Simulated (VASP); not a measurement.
Crystal: As.

```
As
1.0
     1.84240    1.06371    3.44233
    -1.84240    1.06371    3.44233
     0.00000   -2.12742    3.44233
As
2
Cartesian
  0.0000 0.0000 7.9931
  0.0000 0.0000 2.3339
```

* Program: VASP 6.6.1
* Task: relaxation of cell and atoms
* Functional: LDA
* Potentials or basis: VASP PAW LDA potentials, release 64 (As)
* Cutoff: 600 eV
* k mesh: 11 × 11 × 11
* Occupations: fermi-dirac, width 0.05 eV
* Spin: no spin polarisation

At the start: pressure 4.6 GPa; volume 20.24 Å³/atom.

Task: Where does the relaxation end?

Result: Over 13 steps the energy falls by 27.9 meV/atom and the volume is 20.43 Å³/atom (+0.9 %); space group R-3m (No. 166, to 0.1 Å) before and after.

The path:
```tsv
step	energy change (eV)	largest force (eV/Å)	pressure (GPa)	volume (Å³)
1	0.0000	0.8008	4.56	40.48
2	-0.0116	0.3741	-4.42	43.94
3	-0.0422	0.1189	-0.68	42.28
4	-0.0422	0.1313	-0.59	42.24
5	-0.0471	0.1005	-0.40	41.90
6	-0.0549	0.0232	0.36	40.85
7	-0.0551	0.0077	0.57	40.63
8	-0.0547	0.0955	-0.73	41.05
9	-0.0557	0.0380	0.01	40.81
10	-0.0558	0.0009	0.04	40.83
11	-0.0558	0.0016	0.03	40.83
12	-0.0558	0.0025	0.03	40.82
13	-0.0558	0.0049	-0.02	40.86
```

Final structure:
```
CELL_PARAMETERS angstrom
1.88393 1.08769 3.32328
-1.88393 1.08769 3.32328
0.00000 -2.17538 3.32328
ATOMIC_POSITIONS crystal
As 0.76908 0.76908 0.76908
As 0.23092 0.23092 0.23092
```

Cost: the LDA cell relaxation behind this (2 atoms in its input) took 88 s on one MPI rank of Intel Xeon 6975P-C (Granite Rapids). Command: `mpirun -np 1 vasp_std > vasp.out`. The host was shared, so the time is rough.
